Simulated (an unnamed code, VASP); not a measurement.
## Two plane-wave programs on SbC2

File INCAR:

```
PREC     = Accurate       # precision mode
ENCUT    = 600            # plane-wave cutoff, eV
EDIFF    = 1E-6           # SCF threshold, eV
ISMEAR   = 0              # smearing method
SIGMA    = 0.1            # smearing width, eV
LREAL    = F              # projectors in reciprocal space
LASPH    = T              # aspherical terms in the spheres
NELM     = 80             # most SCF steps
ALGO     = Normal         # electronic algorithm
ISIF     = 3              # what is computed and relaxed
LWAVE    = F              # write WAVECAR
LCHARG   = F              # write CHGCAR
GGA      = PE             # functional
IBRION   = 2              # ionic algorithm
NSW      = 100            # ionic steps
EDIFFG   = -0.01          # ionic threshold
```

File KPOINTS:

```
regular mesh
0
Gamma
  16 16 16
```

Contents of POSCAR:

```
SbC2
1.0
   -2.0921139296      2.0921139296      3.0769732497
    2.0921139296     -2.0921139296      3.0769732497
    2.0921139296      2.0921139296     -3.0769732497
Sb C
1 2
Direct
    0.0000000000      0.0000000000      0.0000000000
    0.6042069027      0.6042069027      0.0000000000
    0.3957930973      0.3957930973      0.0000000000
```

Input for the unnamed code:

```yaml
crystal:
  lattice:
    - [-2.0921139296, 2.0921139296, 3.0769732497]
    - [2.0921139296, -2.0921139296, 3.0769732497]
    - [2.0921139296, 2.0921139296, -3.0769732497]
  atoms:
    - { symbol: Sb, position: [0.0, 0.0, 0.0] }
    - { symbol: C, position: [0.6042069027, 0.6042069027, 0.0] }
    - { symbol: C, position: [0.3957930973, 0.3957930973, 0.0] }
basis:
  ecutwfc: 420
kpoints:
  mp_grid: { grid: [16, 16, 16] }
hamiltonian:
  xc: pbe
scf:
  occupations: { method: gaussian, width: 0.1 }
output:
  forces: true
  stress: true
  eigenvalues: true
relax:
  adjacent_minimum: "off"
  f_tol: 0.01
  max_steps: 80
  cell: { stress_tol: 0.05 }
```

Alike in both runs: task relaxation of cell and atoms; functional PBE; k mesh 16 × 16 × 16; occupations gaussian, width 0.1 eV; no spin polarisation.

|  | VASP | unnamed code |
| --- | --- | --- |
| version | VASP 6.6.1 | unnamed code |
| potentials or method | VASP PAW PBE potentials, release 64 (Sb, C) | scalar-relativistic, plane waves, PAW |
| plane-wave cutoff (eV) | 600 | 420 |
| valence electrons in the cell | 13 | 23 |

```tsv
	VASP	unnamed code	unnamed code less VASP
gap on the k mesh at the Fermi level, each at its own relaxed structure (eV)	none	none	-
relaxed volume (Å³/atom)	17.89	17.95	+0.064
relaxed length of the cell vector where the two differ most in proportion (Å)	4.262	4.267	+0.0043
```

A gap of «none» marks a metal or a gap that the smearing closes. VASP's potentials hold 13 valence electrons a cell and the unnamed code's 23, so a difference there can come from the potentials and not from the codes.

Spin-orbit coupling is off throughout.

How long it took:

- unnamed code: 59 s of wall time on 1 thread of an Arm Neoverse V2, started by `dft run input.yaml --threads 1 --pin off --max-ram 2560MiB --backend cpu --events-out ev --progress --plain --runs-dir out`.

Each time is that of a single run on a shared host, so it is rough. The unnamed code's time covers its whole relaxation, of 4 steps. The unnamed code was a development build. These times show the scale of the cost.
